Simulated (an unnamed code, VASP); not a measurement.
**Two plane-wave programs on CaCd3F8**

```
Cd F Ca
1.0
     3.82166   -5.40177    0.00000
     3.82166    5.40177    0.00000
     0.00000    0.00000    3.81736
Cd F Ca
3 8 1
Direct
  0.00000 0.50000 0.00000
  0.50000 0.50000 0.50000
  0.50000 0.00000 0.00000
  0.37600 0.12568 0.50000
  0.12568 0.37600 0.50000
  0.87436 0.12564 0.00000
  0.62485 0.37515 0.00000
  0.37515 0.62485 0.00000
  0.12564 0.87436 0.00000
  0.87432 0.62400 0.50000
  0.62400 0.87432 0.50000
  0.00000 0.00000 0.50000
```

Alike in both runs: task single point; functional PBE0; k mesh 2 × 2 × 4; no spin polarisation.

```csv
,VASP,unnamed code
version,VASP 6.6.1,unnamed code
potentials or method,"VASP PAW PBE potentials, release 64 (Cd, F, Ca_sv)","plane waves, PAW"
plane-wave cutoff (eV),520,420
occupations,"gaussian, width 0.01 eV",fixed
valence electrons in the cell,102,126
```

The unnamed code gave:

```
gap on the k mesh at the Fermi level (eV) : 6.51
pressure (GPa)                            : 1.4
rms of the force components (eV/Å)        : 0.003
```

Task: Which values does VASP return?

Result: gap on the k mesh at the Fermi level (eV): 6.49; pressure (GPa): 2.1; rms of the force components (eV/Å): 0.009.

VASP's potentials hold 102 valence electrons a cell and the unnamed code's 126, so a difference there can come from the potentials and not from the codes. The unnamed code's warnings: stress exchange threshold loose, stress scf threshold loose.

The k mesh is coarse, so the values compare programs but aren't converged.

Cost of the runs:

- unnamed code: 34 s of wall time on 1 NVIDIA H100 GPU, with 2 threads of an AMD EPYC 7R13 (Zen 3).

Each run was timed once on a host shared with other jobs, which can slow it. A run may also have computed things that aren't shown. The unnamed code was a development build. These times show the scale of the cost.
